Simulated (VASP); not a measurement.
## BN: single point with LDA

BN:

```xyz
4
Lattice="2.4913 0.0000 0.0000 -1.2457 2.1576 0.0000 0.0000 0.0000 4.0011" Properties=species:S:1:pos:R:3 pbc="T T T"
B     0.0000    0.0000    0.0000
B     0.0000    0.0000    2.0005
N     0.0000    1.4384    1.0003
N     1.2457    0.7192    3.0008
```

```
Program             : VASP 6.6.1
Task                : single point
Functional          : LDA
Potentials or basis : VASP PAW LDA potentials, release 64 (B, N)
Cutoff              : 600 eV
k mesh              : 9 × 9 × 4
Occupations         : gaussian, width 0.01 eV
Spin                : no spin polarisation
```

```
Pressure               : -9.6 GPa
Band gap on the k mesh : 1.71 eV, indirect (least direct gap 5.38 eV)
```

Stress tensor (GPa, compression positive):
```
-10.89   0.00   0.00
  0.00 -10.89   0.00
  0.00   0.00  -6.99
```

Levels at points of the mesh, in eV from the valence-band top:
```csv
k point,band 4,band 5,band 6,band 7,band 8,band 9,band 10,band 11,band 12,band 13
"(0.00, 0.00, 0.00)",-1.45,-1.45,-0.64,-0.64,-0.17,5.90,8.20,8.20,8.46,8.56
"(0.00, 0.00, 0.50)",-5.95,-0.93,-0.93,-0.93,-0.93,7.20,7.20,7.68,7.68,7.68
```

It took 6.6 s on 1 thread of Intel(R) Xeon(R) 6975P-C (Granite Rapids), on a shared host, peak memory 0.1 GiB.

A k mesh can miss the band edges. Expect the measured gap to be larger: semilocal functionals such as LDA lack the derivative discontinuity.
